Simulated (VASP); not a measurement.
# TmHgCl (P4/mmm) in VASP: further runs

Runs on TmHgCl. Level: PBE. Tasks: single point, relaxation of cell and atoms.

Everything below comes from runs of VASP 6.6.1. Logs are shortened: lines on timing, memory, paths and dates and some standing lists are left out, and cuts for length are marked.

**1. The cell of the first run**

It takes space group P4/mmm (No. 123, tetragonal). Conventional cell: a = 3.680 Å, b = 3.680 Å, c = 6.318 Å, α = 90.00°, β = 90.00°, γ = 90.00°. Tm (site symmetry 4/mmm) has 4 Cl at 2.60 Å within 3.4 Å. Hg (site symmetry 4/mmm) has 2 Cl at 3.16 Å and 4 Hg at 3.68 Å and 8 Tm at 4.09 Å within 4.2 Å. Within 3.4 Å of Cl (site symmetry 4/mmm) lie 4 Tm at 2.60 Å and 2 Hg at 3.16 Å.

The cell was built from a structure type or drawn by symmetry, and may not be a known phase.

**2. Single point, PBE**

The input, INCAR:

```
ALGO = Normal ; EDIFF = 1E-6
ENCUT = 500 ; GGA = PE
GGA_COMPAT = False ; ISIF = 2
ISMEAR = 0 ; LASPH = True
LCHARG = True ; LELF = True
LMAXMIX = 6 ; LREAL = False
LVHAR = True ; LWAVE = False
NBANDS = 21 ; NELM = 200
PREC = Accurate ; SIGMA = 0.1
```

The input, KPOINTS:

```
k-points
0
Gamma
  12 12 8
```

The input, POSCAR:

```
TmHgCl
1.0
    3.6795354910      0.0000000000      0.0000000000
    0.0000000000      3.6795354910      0.0000000000
    0.0000000000      0.0000000000      6.3181553893
Tm Hg Cl
1 1 1
Direct
    0.0000000000      0.0000000000      0.0000000000
    0.5000000000      0.5000000000      0.5000000000
    0.5000000000      0.5000000000      0.0000000000
```

Potentials or basis: VASP PAW PBE potentials, release 64 (Tm_3, Hg, Cl), 4f in core.

On the command line:

```sh
cat potpaw_PBE.64/Tm_3/POTCAR potpaw_PBE.64/Hg/POTCAR potpaw_PBE.64/Cl/POTCAR > POTCAR
mpirun -np 1 vasp_std > vasp.out
```

OUTCAR:

```text
EDIFF = 1E-6
   ENCUT = 500
   GGA = PE
   ISIF = 2
   ISMEAR = 0
   LASPH = True
   LREAL = False
   NELM = 200
   PREC = Accurate

 ion  position               nearest neighbor table
   1  0.000  0.000  0.000-   3 2.60   3 2.60   3 2.60   3 2.60
   2  0.500  0.500  0.500-   3 3.16   3 3.16
   3  0.500  0.500  0.000-   1 2.60   1 2.60   1 2.60   1 2.60   2 3.16   2 3.16

  LATTYP: Found a simple tetragonal cell.
 ALAT       =     3.6795354910
 C/A-ratio  =     1.7171067937

  Lattice vectors:

 A1 = (   3.6795354910,   0.0000000000,   0.0000000000)
 A2 = (   0.0000000000,   3.6795354910,   0.0000000000)
 A3 = (   0.0000000000,   0.0000000000,   6.3181553893)

Analysis of symmetry for initial positions (statically):
=====================================================================
 Subroutine PRICEL returns:
 Original cell was already a primitive cell.

 Routine SETGRP: Setting up the symmetry group for a
 simple tetragonal supercell.

 Subroutine GETGRP returns: Found 16 space group operations
 (whereof 16 operations were pure point group operations)
 out of a pool of 16 trial point group operations.

The static configuration has the point symmetry D_4h.

Analysis of symmetry for dynamics (positions and initial velocities):
=====================================================================
 Subroutine PRICEL returns:
 Original cell was already a primitive cell.

 Routine SETGRP: Setting up the symmetry group for a
 simple tetragonal supercell.

 Subroutine GETGRP returns: Found 16 space group operations
 (whereof 16 operations were pure point group operations)
 out of a pool of 16 trial point group operations.

The dynamic configuration has the point symmetry D_4h.

 Subroutine INISYM returns: Found 16 space group operations
 (whereof 16 operations are pure point group operations),
 and found     1 'primitive' translations

----------------------------------------------------------------------------------------

[... 78 lines left out ...]
   total plane-waves  NPLWV =  37632
   dimension x,y,z NGX =    28 NGY =   28 NGZ =   48
   dimension x,y,z NGXF=    56 NGYF=   56 NGZF=   96
   ions per type =               1   1   1
   NGX,Y,Z   is equivalent  to a cutoff of  12.65, 12.65, 12.63 a.u.
   NGXF,Y,Z  is equivalent  to a cutoff of  25.30, 25.30, 25.26 a.u.
 SYSTEM =  unknown system
   PREC   = accura    normal or accurate (medium, high low for compatibility)
   ISTART =      0    job   : 0-new  1-cont  2-samecut
   ICHARG =      2    charge: 1-file 2-atom 10-const
   ISPIN  =      1    spin polarized calculation?
   LNONCOLLINEAR =      F non collinear calculations
   LSORBIT =      F    spin-orbit coupling
   LASPH  =      T    aspherical Exc in radial PAW
   ENCUT  =  500.0 eV  36.75 Ry    6.06 a.u.   6.71  6.71 11.52*2*pi/ulx,y,z
   NELM   =    200;   NELMIN=  2; NELMDL= -5     # of ELM steps
   EDIFF  = 0.1E-05   stopping-criterion for ELM
   LREAL  =      F    real-space projection
[... 7 lines left out ...]
   TEBEG  =    0.0;   TEEND  =   0.0 temperature during run
   PSTRESS=    0.0 pullay stress
   NELECT =      28.0000    total number of electrons
   NUPDOWN=      -1.0000    fix difference up-down
   EMIN   =  10.00;   EMAX   =-10.00  energy-range for DOS
   EFERMI =   0.00;   METHOD = LEGACY
   ISMEAR =     0;   SIGMA  =   0.10  broadening in eV -4-tet -1-fermi 0-gaus
   EFERMI_NEDOS =   21; number of points for ismear=-14 and -15
   IALGO  =     38    algorithm
   IMIX   =      4    mixing-type and parameters
     AMIX     =   0.40;   BMIX     =  1.00
     AMIX_MAG =   1.60;   BMIX_MAG =  1.00
  volume/ion in A,a.u.               =      28.51       192.42
  Fermi-wavevector in a.u.,A,eV,Ry     =   1.128242  2.132067 17.319249  1.272929
  Thomas-Fermi vector in A             =   2.264931
   LORBIT       =      0    0 simple, 1 ext, 2 COOP (PROOUT), +10 PAW based schemes
   GGA     = PE    functional components
   LHFCALC =     F    Hartree Fock is set to
   AEXX    =    0.0000 exact exchange contribution
   IVDW    =     0    specifies the selected vdW correction
   LEPSILON=     F    determine dielectric tensor
   LRPA    =     F    only Hartree local field effects (RPA)
 non-spin polarized calculation
 Gauss-broadening in eV      SIGMA  =   0.10
  energy-cutoff  :      500.00
  volume of cell :       85.54
 maximum number of plane-waves:      2196
 NGX is ok and might be reduce to    28
   NGX = 13   NGY = 13   NGZ = 23

 number of electron      27.9999996 magnetization

 Free energy of the ion-electron system (eV)
  ---------------------------------------------------
  ext. energy  EPLUGINS =         0.00000000
  ---------------------------------------------------
  free energy    TOTEN  =        -7.78391038 eV

  energy without entropy =       -7.77377798  energy(sigma->0) =       -7.77884418

 E-fermi :   3.2785     XC(G=0):  -9.2581

 val. band max:        3.2725421213   @ k =   0.5000   0.3333   0.2500
 cond. band min:       3.2855925299   @ k =   0.1667   0.0833   0.2500
 fundamental gap:      0.0130504086
 Fermi energy:         3.2785256829

 k-point     1 :       0.0000    0.0000    0.0000
  band No.  band energies     occupation
      1     -23.7793      2.00000
      2     -23.7698      2.00000
      3     -23.7698      2.00000
      4     -16.0128      2.00000
      5      -3.8699      2.00000
      6      -3.3440      2.00000
[... 565 lines left out ...]
     20       6.9964      0.00000
     21       7.6526      0.00000

 [... further k-points ...]

------------------------ aborting loop because EDIFF is reached ----------------------------------------

  FORCE on cell =-STRESS in cart. coord.  units (eV):
  Direction    XX          YY          ZZ          XY          YZ          ZX
  --------------------------------------------------------------------------------------
  -------------------------------------------------------------------------------------
  Total        0.1939915      0.1939915     -0.0094253      0.0000000      0.0000000     -0.0000000
  in kB        3.6334325      3.6334325     -0.1765347      0.0000000      0.0000000     -0.0000000
  external PRESSURE =       2.3634434 kB  Pullay stress =       0.0000000 kB

 VOLUME and BASIS-vectors are now :
 -----------------------------------------------------------------------------
  energy-cutoff  :      500.00
  volume of cell :       85.54
      direct lattice vectors                 reciprocal lattice vectors
     3.679535491  0.000000000  0.000000000     0.271773435  0.000000000  0.000000000
     0.000000000  3.679535491  0.000000000     0.000000000  0.271773435  0.000000000
     0.000000000  0.000000000  6.318155389     0.000000000  0.000000000  0.158274043

 POSITION                                       TOTAL-FORCE (eV/Angst)
 -----------------------------------------------------------------------------------
      0.00000      0.00000      0.00000         0.000000      0.000000      0.000000
      1.83977      1.83977      3.15908         0.000000      0.000000      0.000000
      1.83977      1.83977      0.00000         0.000000      0.000000      0.000000
 -----------------------------------------------------------------------------------
    total drift:                                0.000000      0.000000      0.000000

  FREE ENERGIE OF THE ION-ELECTRON SYSTEM (eV)
  ---------------------------------------------------
  free  energy   TOTEN  =        -7.7839103760 eV

  energy  without entropy=       -7.7737779803  energy(sigma->0) =       -7.77884418
```

OSZICAR:

```text
N       E                     dE             d eps       ncg     rms          rms(c)
DAV:   1     0.228004983449E+03    0.22800E+03   -0.12065E+04  5976   0.120E+03
DAV:   2     0.152740141205E+02   -0.21273E+03   -0.20307E+03  6262   0.367E+02
DAV:   3    -0.667965937682E+01   -0.21954E+02   -0.21038E+02  8262   0.934E+01
DAV:   4    -0.779554156803E+01   -0.11159E+01   -0.11100E+01  7344   0.213E+01
DAV:   5    -0.783461859681E+01   -0.39077E-01   -0.39047E-01  8618   0.368E+00    0.176E+01
DAV:   6    -0.777313744338E+01    0.61481E-01   -0.17468E-01  9269   0.349E+00    0.107E+01
DAV:   7    -0.778763546107E+01   -0.14498E-01   -0.10310E-01  9724   0.246E+00    0.761E-01
DAV:   8    -0.778362814181E+01    0.40073E-02   -0.20349E-02  9347   0.123E+00    0.174E-01
DAV:   9    -0.778387146611E+01   -0.24332E-03   -0.21109E-03  7099   0.291E-01    0.475E-02
DAV:  10    -0.778389198516E+01   -0.20519E-04   -0.10440E-04  8227   0.700E-02    0.254E-02
DAV:  11    -0.778390949903E+01   -0.17514E-04   -0.24113E-05  6991   0.318E-02    0.871E-03
DAV:  12    -0.778391037605E+01   -0.87702E-06   -0.26635E-06  6082   0.130E-02
   1 F= -.77839104E+01 E0= -.77788442E+01  d E =-.101324E-01
```

Run time: 98 s. Hardware: 1 thread of AMD EPYC 9R45 (Zen 5), shared host; peak memory 0.35 GiB.

What came out:

| Property | Result |
| --- | --- |
| Free energy | -7.7839 eV |
| Pressure | 0.2 GPa |
| Band gap on the k mesh | zero (bands 14 and 15 overlap by 2.10 eV) |

Caveat: spin-orbit coupling is left out, which moves the levels of the heavy elements; the 4f electrons are frozen in the core, so they carry no moment and show no levels; the run has no spin polarisation.

[end of part 1 of 3]
